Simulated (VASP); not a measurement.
# LiH (R-3m) in VASP: a series of runs

The runs below take LiH through relaxation of cell and atoms, with PBE.

All numbers are computed with VASP 6.6.1; they aren't measurements. Logs are shortened: lines on timing, memory, paths and dates and some standing lists are left out, and cuts for length are marked.

## 1. The cell of the first run

It takes space group R-3m (No. 166, trigonal). The conventional cell has a = 2.804 Å, b = 2.804 Å, c = 28.554 Å, α = 90.00°, β = 90.00°, γ = 120.00°. Li (site symmetry -3m) has 6 H at 2.03 Å and 8 Li at 2.45 to 2.80 Å within 2.9 Å. Li (site symmetry -3m) has 6 H at 1.99 Å within 2.6 Å. Li (site symmetry 3m) has 6 H at 1.99 to 2.03 Å and 1 Li at 2.45 Å within 2.6 Å. H (site symmetry 3m) has 6 Li at 1.99 Å within 2.6 Å. H (site symmetry 3m) has 6 Li at 2.03 Å and 12 H at 2.80 to 2.93 Å within 3.0 Å.

The cell was generated, and may not be a known phase.

## 2. Relaxation of cell and atoms, PBE

File INCAR:

```
SYSTEM = LiH
PREC = Accurate ; ENCUT = 600
EDIFF = 1E-6 ; ISMEAR = 0
SIGMA = 0.02 ; LREAL = .False.
LASPH = .True. ; NELM = 80
ALGO = Normal ; ISIF = 3
LWAVE = .False. ; LCHARG = .False.
GGA = PE ; IBRION = 2
NSW = 100 ; EDIFFG = -0.01
```

File KPOINTS:

```
Automatic mesh
0
Gamma
  12 12 12
  0 0 0
```

File POSCAR:

```
LiH
1.0
    1.4020748888      0.8094883145      9.5178772948
   -1.4020748888      0.8094883145      9.5178772948
    0.0000000000     -1.6189766289      9.5178772948
Li H
4 4
Direct
    0.0000000000      0.0000000000      0.0000000000
    0.5000000000      0.5000000000      0.5000000000
    0.9142463531      0.9142463531      0.9142463531
    0.0857536469      0.0857536469      0.0857536469
    0.7928440486      0.7928440486      0.7928440486
    0.2071559514      0.2071559514      0.2071559514
    0.6238291055      0.6238291055      0.6238291055
    0.3761708945      0.3761708945      0.3761708945
```

Potentials or basis: VASP PAW PBE potentials, release 64 (Li_sv, H).

The run is started by

```console
$ cat potpaw_PBE.64/Li_sv/POTCAR potpaw_PBE.64/H/POTCAR > POTCAR
$ mpirun -np 1 vasp_std > vasp.out
```

OUTCAR:

```text
SYSTEM = LiH
   PREC = Accurate
   ENCUT = 600
   EDIFF = 1E-6
   ISMEAR = 0
   LREAL = .False.
   LASPH = .True.
   NELM = 80
   ISIF = 3
   GGA = PE
   IBRION = 2
   NSW = 100
   EDIFFG = -0.01

 ion  position               nearest neighbor table
   1  0.000  0.000  0.000-   3 2.45   4 2.45
   2  0.500  0.500  0.500-
   3  0.914  0.914  0.914-   1 2.45
   4  0.086  0.086  0.086-   1 2.45
   5  0.793  0.793  0.793-
   6  0.207  0.207  0.207-
   7  0.624  0.624  0.624-
   8  0.376  0.376  0.376-

  LATTYP: Found a trigonal (rhomboedric) cell.
 ALAT       =     9.6545882110
 COS(alpha) =     0.9578201619

  Lattice vectors:

 A1 = (   1.4020748888,   0.8094883145,   9.5178772948)
 A2 = (  -1.4020748888,   0.8094883145,   9.5178772948)
 A3 = (   0.0000000000,  -1.6189766289,   9.5178772948)

Analysis of symmetry for initial positions (statically):
=====================================================================
 Subroutine PRICEL returns:
 Original cell was already a primitive cell.

 Routine SETGRP: Setting up the symmetry group for a
 trigonal (rhombohedral) supercell.

 Subroutine GETGRP returns: Found 12 space group operations
 (whereof 12 operations were pure point group operations)
 out of a pool of 12 trial point group operations.

The static configuration has the point symmetry D_3d.

Analysis of symmetry for dynamics (positions and initial velocities):
=====================================================================
 Subroutine PRICEL returns:
 Original cell was already a primitive cell.

 Routine SETGRP: Setting up the symmetry group for a
 trigonal (rhombohedral) supercell.

 Subroutine GETGRP returns: Found 12 space group operations
 (whereof 12 operations were pure point group operations)
 out of a pool of 12 trial point group operations.

The dynamic configuration has the point symmetry D_3d.

 Subroutine INISYM returns: Found 12 space group operations
 (whereof 12 operations are pure point group operations),
 and found     1 'primitive' translations

----------------------------------------------------------------------------------------

                                     Primitive cell

  volume of cell :      64.8146

  direct lattice vectors                    reciprocal lattice vectors
     1.402074889  0.809488315  9.517877295     0.356614332  0.205891381  0.035021815
    -1.402074889  0.809488315  9.517877295    -0.356614332  0.205891381  0.035021815
     0.000000000 -1.618976629  9.517877295     0.000000000 -0.411782761  0.035021815

  length of vectors
     9.654588211  9.654588211  9.654588211     0.413269367  0.413269367  0.413269367

  position of ions in fractional coordinates (direct lattice)
     0.000000000  0.000000000  0.000000000
     0.500000000  0.500000000  0.500000000
     0.914246353  0.914246353  0.914246353
     0.085753647  0.085753647  0.085753647
     0.792844049  0.792844049  0.792844049
     0.207155951  0.207155951  0.207155951
     0.623829106  0.623829106  0.623829106
     0.376170894  0.376170894  0.376170894

  ion indices of the primitive-cell ions
   primitive index   ion index
                 1           1
                 2           2
                 3           3
                 4           4
                 5           5
                 6           6
                 7           7
                 8           8

----------------------------------------------------------------------------------------

 KPOINTS: Automatic mesh

Automatic generation of k-mesh.
 Grid dimensions read from file:
 generate k-points for:   12   12   12

 Generating k-lattice:

  Cartesian coordinates                     Fractional coordinates (reciprocal lattice)
     0.029717861  0.017157615  0.002918485     0.083333333  0.000000000  0.000000000
    -0.029717861  0.017157615  0.002918485     0.000000000  0.083333333  0.000000000
     0.000000000 -0.034315230  0.002918485     0.000000000  0.000000000  0.083333333

  Length of vectors
     0.034439114  0.034439114  0.034439114

  Shift w.r.t. Gamma in fractional coordinates (k-lattice)
     0.000000000  0.000000000  0.000000000

 Subroutine IBZKPT returns following result:
 ===========================================

 Found    189 irreducible k-points:

 Following reciprocal coordinates:
            Coordinates               Weight
  0.000000  0.000000  0.000000      1.000000
  0.083333  0.000000 -0.000000      6.000000
  0.166667 -0.000000  0.000000      6.000000
  0.250000 -0.000000  0.000000      6.000000
  0.333333 -0.000000  0.000000      6.000000
  0.416667 -0.000000  0.000000      6.000000
[... 16 lines left out ...]
  0.500000  0.166667  0.000000     12.000000
 -0.416667  0.166667  0.000000     12.000000
 [... further k-points ...]
   k-points           NKPTS =    189   k-points in BZ     NKDIM =    189   number of bands    NBANDS=     13
   number of dos      NEDOS =    301   number of ions     NIONS =      8
   total plane-waves  NPLWV = 512000
   dimension x,y,z NGX =    80 NGY =   80 NGZ =   80
   dimension x,y,z NGXF=   160 NGYF=  160 NGZF=  160
   ions per type =               4   4
   NGX,Y,Z   is equivalent  to a cutoff of  13.78, 13.78, 13.78 a.u.
   NGXF,Y,Z  is equivalent  to a cutoff of  27.55, 27.55, 27.55 a.u.
 SYSTEM =  LiH
   PREC   = accura    normal or accurate (medium, high low for compatibility)
   ISTART =      0    job   : 0-new  1-cont  2-samecut
   ICHARG =      2    charge: 1-file 2-atom 10-const
   ISPIN  =      1    spin polarized calculation?
   LNONCOLLINEAR =      F non collinear calculations
   LSORBIT =      F    spin-orbit coupling
   LASPH  =      T    aspherical Exc in radial PAW
   ENCUT  =  600.0 eV  44.10 Ry    6.64 a.u.  19.28 19.28 19.28*2*pi/ulx,y,z
   NELM   =     80;   NELMIN=  2; NELMDL= -5     # of ELM steps
   EDIFF  = 0.1E-05   stopping-criterion for ELM
   LREAL  =      F    real-space projection
   EDIFFG = -.1E-01   stopping-criterion for IOM
   NSW    =    100    number of steps for IOM
   IBRION =      2    ionic relax: 0-MD 1-quasi-New 2-CG
   NFREE  =      1    steps in history (QN), initial steepest desc. (CG)
   ISIF   =      3    stress and relaxation
   ISYM   =      2    0-nonsym 1-usesym 2-fastsym
   POTIM  = 0.5000    time-step for ionic-motion
   TEBEG  =    0.0;   TEEND  =   0.0 temperature during run
   PSTRESS=    0.0 pullay stress
   NELECT =      16.0000    total number of electrons
   NUPDOWN=      -1.0000    fix difference up-down
   EMIN   =  10.00;   EMAX   =-10.00  energy-range for DOS
   EFERMI =   0.00;   METHOD = LEGACY
   ISMEAR =     0;   SIGMA  =   0.02  broadening in eV -4-tet -1-fermi 0-gaus
   EFERMI_NEDOS =   21; number of points for ismear=-14 and -15
   IALGO  =     38    algorithm
   IMIX   =      4    mixing-type and parameters
     AMIX     =   0.40;   BMIX     =  1.00
     AMIX_MAG =   1.60;   BMIX_MAG =  1.00
  volume/ion in A,a.u.               =       8.10        54.67
  Fermi-wavevector in a.u.,A,eV,Ry     =   1.026968  1.940689 14.349578  1.054664
  Thomas-Fermi vector in A             =   2.160889
   LORBIT       =      0    0 simple, 1 ext, 2 COOP (PROOUT), +10 PAW based schemes
   GGA     = PE    functional components
   LHFCALC =     F    Hartree Fock is set to
   AEXX    =    0.0000 exact exchange contribution
   IVDW    =     0    specifies the selected vdW correction
   LEPSILON=     F    determine dielectric tensor
   LRPA    =     F    only Hartree local field effects (RPA)
 conjugate gradient relaxation of ions
 non-spin polarized calculation
 Gauss-broadening in eV      SIGMA  =   0.02
  energy-cutoff  :      600.00
  volume of cell :       64.81
 maximum number of plane-waves:      2199
 NGX is ok and might be reduce to    80

 number of electron      15.9999995 magnetization

 Free energy of the ion-electron system (eV)
  ---------------------------------------------------
  ext. energy  EPLUGINS =         0.00000000
  ---------------------------------------------------
  free energy    TOTEN  =       -24.29427479 eV

  energy without entropy =      -24.29427479  energy(sigma->0) =      -24.29427479

 E-fermi :   0.2470     XC(G=0):  -8.4877

 val. band max:        0.0114552676   @ k =   0.5000   0.5000   0.0000
 cond. band min:       3.6309232648   @ k =   0.5000  -0.0000   0.0000
 fundamental gap:      3.6194679972
 Fermi energy:         0.2470439930

 k-point     1 :       0.0000    0.0000    0.0000
  band No.  band energies     occupation
      1     -44.3479      2.00000
      2     -44.2902      2.00000
      3     -44.2867      2.00000
      4     -44.2354      2.00000
      5      -5.3590      2.00000
      6      -4.3566      2.00000
      7      -4.3390      2.00000
      8      -2.8206      2.00000
      9       4.7212      0.00000
     10       9.0553      0.00000
     11       9.0815      0.00000
     12      14.1187      0.00000
     13      15.3841      0.00000

 k-point     2 :       0.0833    0.0000   -0.0000
  band No.  band energies     occupation
      1     -44.3455      2.00000
      2     -44.2880      2.00000
      3     -44.2841      2.00000
      4     -44.2335      2.00000
      5      -5.2459      2.00000
      6      -4.2773      2.00000
      7      -4.1721      2.00000
      8      -2.6766      2.00000
      9       4.7710      0.00000
     10       8.9031      0.00000
     11       9.3190      0.00000
     12      12.9279      0.00000
     13      13.9887      0.00000

 k-point     3 :       0.1667   -0.0000    0.0000
  band No.  band energies     occupation
      1     -44.3391      2.00000
      2     -44.2821      2.00000
      3     -44.2771      2.00000
      4     -44.2282      2.00000
      5      -4.9089      2.00000
      6      -3.9757      2.00000
      7      -3.7459      2.00000
      8      -2.2570      2.00000
      9       4.9148      0.00000
     10       8.7177      0.00000
     11       9.5582      0.00000
     12      10.5783      0.00000
     13      11.5688      0.00000
[... 305 lines left out ...]
 k-point    23 :       0.5000    0.1667    0.0000
  band No.  band energies     occupation
      1     -44.3131      2.00000
      2     -44.2572      2.00000
      3     -44.2492      2.00000
      4     -44.2068      2.00000
      5      -2.4533      2.00000
      6      -2.0438      2.00000
      7      -0.9238      2.00000
      8      -0.3871      2.00000
      9       4.4787      0.00000
     10       5.1647      0.00000
     11       5.3889      0.00000
     12       6.6916      0.00000
     13       7.3897      0.00000

 k-point    24 :      -0.4167    0.1667    0.0000
  band No.  band energies     occupation
      1     -44.3111      2.00000
      2     -44.2550      2.00000
      3     -44.2472      2.00000
      4     -44.2051      2.00000
      5      -1.9869      2.00000
      6      -1.7521      2.00000
      7      -0.6058      2.00000
      8      -0.3823      2.00000
      9       3.9832      0.00000
     10       4.7123      0.00000
     11       5.6589      0.00000
     12       5.9620      0.00000
     13       6.9941      0.00000

 [... further k-points ...]

------------------------ aborting loop because EDIFF is reached ----------------------------------------

  FORCE on cell =-STRESS in cart. coord.  units (eV):
  Direction    XX          YY          ZZ          XY          YZ          ZX
  --------------------------------------------------------------------------------------
  -------------------------------------------------------------------------------------
  Total       -0.0533188     -0.0533188     -0.0588519      0.0000000     -0.0000000      0.0000000
  in kB       -1.3180077     -1.3180077     -1.4547811      0.0000000     -0.0000000      0.0000000
  external PRESSURE =      -1.3635989 kB  Pullay stress =       0.0000000 kB

 VOLUME and BASIS-vectors are now :
 -----------------------------------------------------------------------------
  energy-cutoff  :      600.00
  volume of cell :       64.81
      direct lattice vectors                 reciprocal lattice vectors
     1.402074889  0.809488315  9.517877295     0.356614332  0.205891381  0.035021815
    -1.402074889  0.809488315  9.517877295    -0.356614332  0.205891381  0.035021815
     0.000000000 -1.618976629  9.517877295     0.000000000 -0.411782761  0.035021815

 POSITION                                       TOTAL-FORCE (eV/Angst)
 -----------------------------------------------------------------------------------
      0.00000      0.00000      0.00000        -0.000000     -0.000000      0.000000
      0.00000      0.00000     14.27682         0.000000     -0.000000      0.000000
      0.00000      0.00000     26.10505        -0.000000     -0.000000     -0.000392
      0.00000      0.00000      2.44858        -0.000000      0.000000      0.000392
      0.00000      0.00000     22.63858        -0.000000      0.000000      0.000260
      0.00000      0.00000      5.91505        -0.000000     -0.000000     -0.000260
      0.00000      0.00000     17.81259        -0.000000     -0.000000     -0.000464
      0.00000      0.00000     10.74105        -0.000000      0.000000      0.000464
 -----------------------------------------------------------------------------------
    total drift:                               -0.000000     -0.000000      0.000000

  FREE ENERGIE OF THE ION-ELECTRON SYSTEM (eV)
  ---------------------------------------------------
  free  energy   TOTEN  =       -24.2942747921 eV

  energy  without entropy=      -24.2942747921  energy(sigma->0) =      -24.29427479

 reached required accuracy - stopping structural energy minimisation
```

It took 16 min on 1 thread of Intel Xeon 6975P-C (Granite Rapids), shared host; peak memory 0.93 GiB.

Results:

```
Free energy             : -24.2943 eV
Pressure after relaxing : -0.1 GPa
Band gap on the k mesh  : 3.62 eV (least direct gap 3.70 eV)
```

Final structure:
```xyz
8
Lattice="1.4021 0.8095 9.5179 -1.4021 0.8095 9.5179 0.0000 -1.6190 9.5179" Properties=species:S:1:pos:R:3 pbc="T T T"
Li    0.0000    0.0000    0.0000
Li    0.0000    0.0000   14.2768
Li    0.0000    0.0000   26.1051
Li    0.0000    0.0000    2.4486
H     0.0000    0.0000   22.6386
H     0.0000    0.0000    5.9151
H     0.0000    0.0000   17.8126
H     0.0000    0.0000   10.7410
```

Levels at points of the mesh, in eV from the valence-band top:
```csv
k point,band 5,band 6,band 7,band 8,band 9,band 10,band 11,band 12
"(0.00, 0.00, 0.00)",-5.37,-4.37,-4.35,-2.83,4.71,9.04,9.07,14.11
"(0.50, 0.00, 0.00)",-2.37,-2.18,-0.56,-0.55,3.62,4.51,5.22,5.69
"(0.50, 0.50, 0.00)",-2.55,-1.55,-1.51,0.00,3.70,4.62,4.92,5.30
"(0.50, 0.50, 0.50)",-5.21,-4.99,-3.39,-3.38,5.89,6.07,13.06,13.08
```

Caveat: the cutoff is under 1.25 times the usual one of these potentials, so pressure, stress and relaxed cells hold a basis-set (Pulay) error. A k mesh can miss the band edges.

## 3. Relaxation of cell and atoms, PBE

This run uses another cell than the first one, of 5.08 Å³/atom.

File INCAR:

```
SYSTEM = LiH
ALGO     = Normal         ! electronic algorithm
EDIFF    = 1E-7           ! SCF threshold, eV
EDIFFG   = -0.04          ! ionic threshold
ENCUT    = 600            ! plane-wave cutoff, eV
GGA      = PE             ! functional
IBRION   = 2              ! ionic algorithm
ISIF     = 3              ! what is computed and relaxed
ISMEAR   = 0              ! smearing method
LASPH    = .True.         ! aspherical terms in the spheres
LCHARG   = .False.        ! write CHGCAR
LREAL    = .False.        ! projectors in reciprocal space
LWAVE    = .False.        ! write WAVECAR
NELM     = 100            ! most SCF steps
NSW      = 90             ! ionic steps
PREC     = Accurate       ! precision mode
SIGMA    = 0.1            ! smearing width, eV
```

File KPOINTS:

```
k-points
0
Gamma
  12 12 12
  0 0 0
```

File POSCAR:

```
LiH
1.0
    1.1782360000      0.6802548700      8.4436712600
   -1.1782360000      0.6802548700      8.4436712600
    0.0000000000     -1.3605097400      8.4436712600
Li H
4 4
Direct
    0.0000000000      0.0000000000      0.0000000000
    0.5000000000      0.5000000000      0.5000000000
    0.9143689900      0.9143689900      0.9143689900
    0.0856310100      0.0856310100      0.0856310100
    0.7925329800      0.7925329800      0.7925329800
    0.2074670200      0.2074670200      0.2074670200
    0.6241740000      0.6241740000      0.6241740000
    0.3758260000      0.3758260000      0.3758260000
```

Potentials or basis: VASP PAW PBE potentials, release 64 (Li_sv, H).

The run is started by

```console
$ cat potpaw_PBE.64/Li_sv/POTCAR potpaw_PBE.64/H/POTCAR > POTCAR
$ mpirun -np 1 vasp_std > vasp.out
```

Run time: 52 min. Hardware: 1 thread of Intel Xeon 6975P-C (Granite Rapids), shared host; peak memory 0.78 GiB.

It converged, with:

- Free energy: -24.2026 eV
- Relaxed volume: 7.84 Å³/atom
- Relaxed cell: a = 9.597 Å, b = 9.597 Å, c = 9.597 Å, α = 16.58°, β = 16.58°, γ = 16.58°
- Space group after relaxing (to 0.1 Å): R-3m (No. 166)
- Energy gained by relaxing: 240.9 meV/atom
- Ionic steps: 7
- Pressure after relaxing: -0.2 GPa
- Largest force after relaxing: 0.024 eV/Å
- Band gap on the k mesh: 3.61 eV (least direct gap 3.68 eV)

Forces in eV/Å, atoms in the order of the input:
```
Li   0.000  0.000  0.000
Li   0.000  0.000  0.000
Li   0.000  0.000 -0.010
Li   0.000  0.000  0.010
H    0.000  0.000  0.024
H    0.000  0.000 -0.024
H    0.000  0.000 -0.023
H    0.000  0.000  0.023
```

Stress tensor (GPa, compression positive):
```
-0.13  0.00  0.00
 0.00 -0.13  0.00
 0.00  0.00 -0.35
```

The path:
| step | energy change (eV) | largest force (eV/Å) | pressure (GPa) | volume (Å³) |
| --- | --- | --- | --- | --- |
| 1 | 0.0000 | 0.2228 | 36.35 | 40.61 |
| 2 | -1.1987 | 0.0149 | 18.07 | 47.75 |
| 3 | -1.8907 | 0.1685 | 2.81 | 59.17 |
| 4 | -1.9188 | 0.1994 | 0.26 | 62.14 |
| 5 | -1.9190 | 0.2039 | -0.13 | 62.64 |
| 6 | -1.9253 | 0.1084 | -0.17 | 62.69 |
| 7 | -1.9275 | 0.0241 | -0.21 | 62.74 |

Final structure:
```
Li H
1.0
     1.38341    0.79871    9.46362
    -1.38341    0.79871    9.46362
     0.00000   -1.59743    9.46362
Li H
4 4
Direct
  0.00000 0.00000 0.00000
  0.50000 0.50000 0.50000
  0.91457 0.91457 0.91457
  0.08543 0.08543 0.08543
  0.79250 0.79250 0.79250
  0.20750 0.20750 0.20750
  0.62417 0.62417 0.62417
  0.37583 0.37583 0.37583
```

Levels at points of the mesh, in eV from the valence-band top:
```csv
k point,band 5,band 6,band 7,band 8,band 9,band 10,band 11,band 12
"(0.00, 0.00, 0.00)",-5.49,-4.50,-4.49,-3.00,4.76,9.10,9.12,14.50
"(0.50, 0.00, 0.00)",-2.43,-2.27,-0.59,-0.57,3.61,4.58,5.26,5.77
"(0.50, 0.50, 0.00)",-2.63,-1.61,-1.58,0.00,3.68,4.68,4.97,5.42
"(0.50, 0.50, 0.50)",-5.32,-5.12,-3.55,-3.52,5.96,6.08,13.15,13.22
```

Caveat: the cutoff is under 1.25 times the usual one of these potentials, so pressure, stress and relaxed cells hold a basis-set (Pulay) error; the volume moved by over 15 % at a fixed basis, so the end points are rough. A k mesh can miss the band edges.
